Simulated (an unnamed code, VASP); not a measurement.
# Two plane-wave programs on SrHAu

POSCAR

```
SrHAu
1.0
    3.9195800000      0.0000000000      0.0000000000
    0.0000000000      3.9195800000      0.0000000000
    0.0000000000      0.0000000000      7.5773160000
Sr H Au
2 2 2
Direct
    0.0000000000      0.5000000000      0.2000000000
    0.5000000000      0.0000000000      0.8000000000
    0.0000000000      0.0000000000      0.0000000000
    0.5000000000      0.5000000000      0.0000000000
    0.0000000000      0.5000000000      0.7000000000
    0.5000000000      0.0000000000      0.3000000000
```

The input INCAR.step1:

```
  PREC = Accurate
  ENCUT = 520
  ISMEAR = 0
  SIGMA = 0.1875
  LREAL = False
  LASPH = True
  NELM = 80
  NBANDS = 31
  GGA = PE
  ALGO = Normal
  EDIFF = 1E-4
  LWAVE = True
  LCHARG = False
```

INCAR.step2

```
  PREC = Accurate
  ENCUT = 520
  EDIFF = 1E-6
  ISMEAR = 0
  SIGMA = 0.1875
  LREAL = False
  LASPH = True
  NELM = 80
  ALGO = Normal
  ISIF = 2
  LWAVE = False
  LCHARG = False
  METAGGA = R2SCAN
  LMIXTAU = True
  NBANDS = 31
  ISTART = 1
```

KPOINTS

```
regular mesh
0
Gamma
  7 7 4
```

Input for the unnamed code:

```yaml
crystal:
  lattice:
    - [3.91958, 0.0, 0.0]
    - [0.0, 3.91958, 0.0]
    - [0.0, 0.0, 7.577316]
  atoms:
    - { symbol: Sr, position: [0.0, 0.5, 0.2] }
    - { symbol: Sr, position: [0.5, 0.0, 0.8] }
    - { symbol: H, position: [0.0, 0.0, 0.0] }
    - { symbol: H, position: [0.5, 0.5, 0.0] }
    - { symbol: Au, position: [0.0, 0.5, 0.7] }
    - { symbol: Au, position: [0.5, 0.0, 0.3] }
  symmetry: { tolerance: 0.0003 }
kpoints:
  mp_grid: { grid: [7, 7, 4], shift: [0, 0, 0] }
  band_path:
    path:
      - [0.0, 0.0, 0.0]
      - [0.0, 0.5, 0.0]
      - [0.5, 0.5, 0.0]
      - [0.0, 0.0, 0.0]
      - [0.0, 0.0, 0.5]
      - [0.0, 0.5, 0.5]
      - [0.5, 0.5, 0.5]
      - [0.0, 0.0, 0.5]
      - [0.0, 0.5, 0.0]
      - [0.0, 0.5, 0.5]
      - [0.5, 0.5, 0.0]
    npoints: 6
magnetization:
  spin_polarized: false
scf:
  occupations: { method: gaussian, width: 0.1875 }
  lower_state_search: "off"
  max_iter: 200
hamiltonian:
  pseudopotentials: { kind: paw }
  xc: r2scan
basis:
  ecutwfc: 500
  fft_grid_basis: typed
output:
  forces: true
  stress: true
  eigenvalues: true
  bader: true
  populations: true
  elf: true
  write_potential: true
  volumetric_format: npy
  dos:
    e_range: [-12, 8]
    de: 0.05
    projected: { site_lists: { Au: [Au], H: [H], Sr: [Sr] } }
checkpoint:
  read: saved_state
```

Alike in both runs: task single point; functional r2SCAN; k mesh 7 × 7 × 4; occupations gaussian, width 0.1875 eV; no spin polarisation.

```csv
,VASP,unnamed code
version,VASP 6.6.1,unnamed code
potentials or method,"VASP PAW PBE potentials, release 64 (Sr_sv, H, Au)",PAW plane waves
plane-wave cutoff (eV),520,500
valence electrons in the cell,44,60
```

```tsv
	VASP	unnamed code	unnamed code less VASP
pressure (GPa)	9.5	9.2	-0.31
traceless stress, the component that is largest in VASP (GPa)	-11.01	-10.76	+0.248
rms of the force components (eV/Å)	0.644	0.632	-0.0118
```

VASP's potentials were made for PBE, not for r2SCAN. Atom by atom the forces differ by 0.012 eV/Å (rms over components). With one functional, cell and mesh, what is left measures potentials, basis and numerics. VASP's potentials hold 44 valence electrons a cell and the unnamed code's 60, so a difference there can come from the potentials and not from the codes.

Spin-orbit coupling is off throughout.
